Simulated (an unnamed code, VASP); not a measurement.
Ti in VASP and in the unnamed code

```
Ti
1.0
    -1.54460    1.62589    1.62589
     1.54460   -1.62589    1.62589
     1.54460    1.62589   -1.62589
Ti
1
Direct
  0.00000 0.00000 0.00000
```

Change from the starting cell: strain -0.0500 x Voigt [1, 0, 0, 0, 0, 0], atoms carried along.

Alike in both runs: task single point; functional r2SCAN; k mesh 26 × 26 × 26; occupations gaussian, width 0.15 eV; no spin polarisation.

|  | VASP | unnamed code |
| --- | --- | --- |
| version | VASP 6.6.1 | unnamed code |
| potentials or method | VASP PAW PBE potentials, release 64 (Ti_sv) | scalar-relativistic, plane waves, PAW |
| plane-wave cutoff (eV) | 520 | 500 |
| valence electrons in the cell | 12 | 12 |

```tsv
	VASP	unnamed code	unnamed code less VASP
gap on the k mesh at the Fermi level (eV)	none	none	-
pressure (GPa)	6.8	6.4	-0.37
traceless stress, the component that is largest in VASP (GPa)	-1.45	-1.43	+0.014
```

VASP's potentials were made for PBE, not for r2SCAN. A gap of «none» marks a metal or a gap that the smearing closes.

Time and hardware:

- unnamed code: 29 s of wall time on 1 thread of an Arm Neoverse V1, started by `dft run input.yaml --threads 1 --pin off --max-ram 2560MiB --backend cpu --events-out ev --progress --plain --runs-dir out`.

Each time is that of a single run on a shared host, so it is rough. A run may also have computed things that aren't shown. The unnamed code was a development build. These times show the scale of the cost.
